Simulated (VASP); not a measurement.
Input of a VASP 6.6.1 run:

INCAR

```
ALGO = Normal
EDIFF = 1E-8
ENCUT = 500
GGA = PE
GGA_COMPAT = F
IBRION = 6
ISIF = 3
ISMEAR = 0
LASPH = T
LCHARG = F
LREAL = F
LWAVE = F
NBANDS = 15
NELM = 120
NFREE = 2
NSW = 1
POTIM = 0.015
PREC = Accurate
SIGMA = 0.01
```

KPOINTS

```
k-points
0
Gamma
  6 6 6
```

File POSCAR:

```
BaS
1.0
    0.0000000000      3.1937500000      3.1937500000
    3.1937500000      0.0000000000      3.1937500000
    3.1937500000      3.1937500000      0.0000000000
Ba S
1 1
Direct
    0.0000000000      0.0000000000      0.0000000000
    0.5000000000      0.5000000000      0.5000000000
```

Potentials or basis: VASP PAW PBE potentials, release 64 (Ba_sv, S).

Launch:

```sh
$ cat potpaw_PBE.64/Ba_sv/POTCAR potpaw_PBE.64/S/POTCAR > POTCAR
$ mpirun -np 1 vasp_std > vasp.out
```

**Question.** What does it give for the elastic constants C11, C12, C44?

**Answer.** 107, 18, 18 GPa.

**Question.** Estimate the Voigt bulk modulus.

**Answer.** 48 GPa.

**Question.** Estimate the highest phonon frequency at Γ, LO-TO splitting left out.

**Answer.** 148 cm⁻¹.

Elastic tensor in Voigt notation (GPa, in the Cartesian axes of the cell as first typed):
```
107  18  18   0   0   0
 18 107  18   0   0   0
 18  18 107   0   0   0
  0   0   0  18   0   0
  0   0   0   0  18   0
  0   0   0   0   0  18
```

Note on the elastic constants: the cell is under a pressure of 1.4 GPa, the mean of the first three numbers on OUTCAR's first "in kB" line. With IBRION = 6, VASP's tables follow a convention in which the nine constants of the upper-left block (C11, C12, …, C33) lack the cell's pressure, while stability, moduli and sound speeds follow from the slopes of stress against strain, which include it. So 1.4 GPa was added to those nine, and the others, such as C44, are unchanged. That makes C11 107 GPa in place of 105, and the Voigt bulk modulus 48 GPa in place of 46.

Caveat: the cell is under stress, which shifts elastic constants.

The PBE elastic-constant run behind this (2 atoms in its input) took 3.8 min on one MPI rank of Intel Xeon 6975P-C (Granite Rapids). The host was shared with other jobs.
